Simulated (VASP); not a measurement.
A run of VASP 6.6.1:

The input INCAR:

```
ALGO = Normal
EDIFF = 1E-7
ENCUT = 520
GGA = PE
ISIF = 2
ISMEAR = 0
LASPH = True
LCHARG = False
LREAL = False
LWAVE = False
NBANDS = 22
NELM = 60
PREC = Accurate
SIGMA = 0.1
```

KPOINTS

```
k-points
0
Gamma
  10 10 10
```

POSCAR

```
Si2As
1.0
    0.0000000000      4.3644563781      3.4180536424
    3.4186028183      0.0000000000      3.4180536424
    3.4186028183      4.3644563781      0.0000000000
Si As
4 2
Direct
    0.1056964848      0.3943035152      0.1056964848
    0.3943035152      0.1056964848      0.3943035152
    0.1443035152      0.8556964848      0.1443035152
    0.8556964848      0.1443035152      0.8556964848
    0.7500000000      0.7500000000      0.7500000000
    0.5000000000      0.5000000000      0.5000000000
```

Potentials or basis: VASP PAW PBE potentials, release 64 (Si, As).

Command:

```console
$ cat potpaw_PBE.64/Si/POTCAR potpaw_PBE.64/As/POTCAR > POTCAR
$ mpirun -np 1 vasp_std > vasp.out
```

Hardware: 1 thread of Intel(R) Xeon(R) Platinum 8375C CPU @ 2.90GHz (Ice Lake), on a shared host.

How long does it take, and how much memory?

It took 6.3 min on 1 thread of Intel(R) Xeon(R) Platinum 8375C CPU @ 2.90GHz (Ice Lake), with other jobs on the host, peak memory 0.46 GiB. Counts: scf iterations 15, k points 171.
